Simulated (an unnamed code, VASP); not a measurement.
## ZnS: VASP beside the unnamed code

```
Zn S
1.0
    12.60478    0.00000    0.00000
    11.97094    3.77020    0.00000
    12.10854    1.90396    3.29388
Zn S
4 4
Direct
  0.60908 0.58042 0.56104
  0.01390 0.97960 0.00383
  0.43558 0.40098 0.40871
  0.17751 0.16981 0.15015
  0.36630 0.36188 0.32967
  0.10469 0.11295 0.09091
  0.50615 0.53362 0.52469
  0.94601 0.93685 0.93222
```

Alike in both runs: task single point; functional r2SCAN; k mesh 2 × 2 × 2; no spin polarisation.

```csv
,VASP,unnamed code
version,VASP 6.6.1,unnamed code
potentials or method,"VASP PAW PBE potentials, release 64 (Zn, S), cutoff 610 eV","plane waves, PAW"
occupations,"gaussian, width 0.01 eV",fixed
valence electrons in the cell,72,72
```

The unnamed code gave:

- gap on the k mesh at the Fermi level (eV): 2.59

Problem. Estimate VASP's values.

Solution. gap on the k mesh at the Fermi level (eV): 2.60.

VASP's potentials were made for PBE, not for r2SCAN.

The k mesh is coarse, so the values compare programs but aren't converged.
